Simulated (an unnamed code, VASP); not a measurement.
NbFeH6: VASP beside the unnamed code

```
H Fe Nb
1.0
     4.88159    0.00000    0.00000
    -2.44080    4.22759    0.00000
    -2.44080    1.40920    4.22464
H Fe Nb
6 1 1
Direct
  0.34540 0.25430 0.25980
  0.74570 0.83130 0.25980
  0.16870 0.65460 0.25980
  0.65460 0.74570 0.74020
  0.25430 0.16870 0.74020
  0.83130 0.34540 0.74020
  0.00000 0.00000 0.00000
  0.50000 0.50000 0.50000
```

Alike in both runs: task single point; functional PBE; k mesh 6 × 6 × 6; no spin polarisation.

```csv
,VASP,unnamed code
version,VASP 6.6.1,unnamed code
potentials or method,"VASP PAW PBE potentials, release 64 (H, Fe, Nb_sv)",PAW plane waves
plane-wave cutoff (eV),520,420
occupations,"fermi-dirac, width 0.1 eV",fermi-dirac
valence electrons in the cell,27,35
```

VASP gave:

```
pressure (GPa)                                                : -4.6
traceless stress, the component that is largest in VASP (GPa) : -1.18
rms of the force components (eV/Å)                            : 1.285
```

**Question.** Estimate the unnamed code's values.

**Answer.** Pressure (GPa): -4.6; traceless stress, the component that is largest in VASP (GPa): -1.20; rms of the force components (eV/Å): 1.299.

Atom by atom the forces differ by 0.014 eV/Å (rms over components). VASP's potentials hold 27 valence electrons a cell and the unnamed code's 35, so a difference there can come from the potentials and not from the codes. The unnamed code's warnings: structure snapped to symmetry.
